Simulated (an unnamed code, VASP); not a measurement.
## One calculation of WC, two programs

```xyz
24
Lattice="5.6653 0.0000 0.0000 0.0000 5.8038 0.0000 0.0000 0.0000 26.0118" Properties=species:S:1:pos:R:3 pbc="T T T"
C     1.4163    0.0000    8.0000
C     1.4163    2.9019    8.0000
C     4.2490    0.0000    8.0000
C     4.2490    2.9019    8.0000
C     1.4163    4.3529   10.5131
C     1.4163    1.4510   10.5131
C     4.2490    4.3529   10.5131
C     4.2490    1.4510   10.5131
C     1.4084    2.9011   13.0189
C     1.4159   -0.0022   13.0980
C     4.2583    2.9012   13.0160
C     4.2469   -0.0012   13.0717
W     0.0000    4.3529    8.8377
W     0.0000    1.4510    8.8377
W     2.8327    4.3529    8.8377
W     2.8327    1.4510    8.8377
W     0.0020    2.9021   11.3431
W    -0.0013    0.0000   11.3760
W     2.8327    2.9017   11.3416
W     2.8333   -0.0002   11.3752
W    -0.0028    1.4786   13.8495
W    -0.0047    4.3253   13.8495
W     2.8345    1.4877   13.8029
W     2.8366    4.3143   13.8045
```

Alike in both runs: task single point; functional PBE; dispersion D3(BJ); k mesh 4 × 3 × 1; occupations gaussian, width 0.1 eV; no spin polarisation.

|  | VASP | unnamed code |
| --- | --- | --- |
| version | VASP 6.6.1 | unnamed code |
| potentials or method | VASP PAW PBE potentials, release 64 (C, W_sv) | scalar-relativistic, plane waves, PAW |
| plane-wave cutoff (eV) | 520 | 420 |
| valence electrons in the cell | 216 | 216 |

The unnamed code gave:

| Item | Value |
| --- | --- |
| gap on the k mesh at the Fermi level (eV) | none |
| rms of the force components (eV/Å) | 0.855 |
| work function, face that differs most (eV) | 5.91 |

**Question.** Which values does VASP return?

**Answer.** gap on the k mesh at the Fermi level (eV): none; rms of the force components (eV/Å): 0.852; work function, face that differs most (eV): 5.91.

A gap of «none» marks a metal or a gap that the smearing closes.

The k mesh is coarse, so the values compare programs but aren't converged. Neither program's run includes spin-orbit coupling.

Time and hardware:

|  | VASP | unnamed code |
| --- | --- | --- |
| wall time | not given | 12 s |
| run on | 1 core | 4 threads |
| processor | Intel Xeon 8259CL | Intel Xeon 6975P-C (Granite Rapids) |
| launch command | `mpirun -np 1 vasp_std > vasp.out` | `dft run input.yaml --threads 4 --pin off --max-ram 10240MiB --backend cpu --events-out ev --progress --plain --runs-dir out` |

Each run was timed once on a shared host, so it is rough. A time includes anything else that the run computed. The unnamed code was a development build.
